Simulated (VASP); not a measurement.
A run of VASP 6.6.1 is set up as follows.

INCAR

```
SYSTEM = H3C19
PREC = Accurate
ENCUT = 520
EDIFF = 1E-6
ISMEAR = 0
SIGMA = 0.02
LREAL = .FALSE.
LASPH = .TRUE.
NELM = 200
ALGO = Normal
ISIF = 2
LWAVE = .FALSE.
LCHARG = .FALSE.
ISPIN = 2
MAGMOM = 0 0 0 0 0 0 0 0 0 0 0 0 0 0 0 0 0 0 1 0 0 0
LORBIT = 11
GGA = PE
NBANDS = 60
GGA_COMPAT = .FALSE.
NELMDL = -8
```

KPOINTS

```
regular mesh
0
G
  2 2 1
  0 0 0
```

Contents of POSCAR:

```
H3C19
1.0
    7.3980000000      0.0000000000      0.0000000000
   -3.6990000000      6.4068560000      0.0000000000
    0.0000000000      0.0000000000     12.0000000000
C H
19 3
Direct
    0.0119833893     -0.0094431963      0.0730821661
    0.2340890232      0.1016149223      0.0725569446
    0.0115798290      0.3241185730      0.0659491686
    0.2337176876      0.4357181010      0.0709535346
    0.0115430011      0.6566273887      0.0659303933
    0.2336703245      0.7671744765      0.0708995193
    0.3451382120     -0.0094080437      0.0730234123
    0.5685116404      0.1020422780      0.0709189819
    0.3451631317      0.3237257746      0.0730656080
    0.5685168921      0.4356461026      0.0709925196
    0.3411517575      0.6551388917      0.0775515805
    0.5674581403      0.7682783730      0.1109169847
    0.6805483885     -0.0054415781      0.0776008736
    0.9000209541      0.1020125335      0.0709634780
    0.6790785977      0.3241502217      0.0659435282
    0.9006938099      0.4349751113      0.0650266374
    0.6805696056      0.6551437666      0.0776971452
    0.9000343338      0.7671796229      0.0710104205
    0.5679095340      0.7680662574      0.2434484276
    0.7292825376      0.8484984150      0.2739650063
    0.4875197057      0.8487222087      0.2744179308
    0.4874320043      0.6067712997      0.2740851389
```

Potentials or basis: VASP PAW PBE potentials, release 64 (C, H).

Command:

```bash
$ cat potpaw_PBE.64/C/POTCAR potpaw_PBE.64/H/POTCAR > POTCAR
$ mpirun -np 1 vasp_std > vasp.out
```

**Question.** What does it give for the site moments?

**Answer.** C +0.12, -0.04, +0.06, -0.06, +0.13, -0.01, -0.03 (each value once); H +0.00 μB.

**Question.** What does it give for the net moment?

**Answer.** 1.00 μB per cell.

**Question.** Predict the band gap on the k mesh.

**Answer.** 0.28 eV.

**Question.** Estimate the largest force.

**Answer.** 0.039 eV/Å.

Forces on the atoms (eV/Å):
```
C    0.011  0.014  0.005
C   -0.006  0.005  0.001
C   -0.010  0.011 -0.007
C   -0.011 -0.017 -0.007
C    0.016 -0.001 -0.003
C    0.004 -0.010 -0.002
C   -0.013 -0.001  0.005
C    0.021 -0.002 -0.001
C   -0.012 -0.017  0.006
C    0.005  0.020 -0.005
C    0.017  0.027  0.013
C   -0.007 -0.001  0.016
C   -0.003 -0.017  0.000
C   -0.005  0.007 -0.003
C    0.002 -0.012 -0.004
C    0.027 -0.006  0.003
C   -0.011  0.002 -0.025
C   -0.006 -0.008 -0.008
C   -0.009  0.002 -0.021
H    0.024  0.018  0.011
H   -0.031  0.017  0.016
H   -0.004 -0.030  0.011
```

Caveat: the k points lie up to 0.49 Å⁻¹ apart; there is no dipole correction, which matters where the two faces differ.

The PBE single point behind this (22 atoms in its input) took 9.6 min on one MPI rank of AMD EPYC 9755. The host was shared with other jobs, which can slow a run.
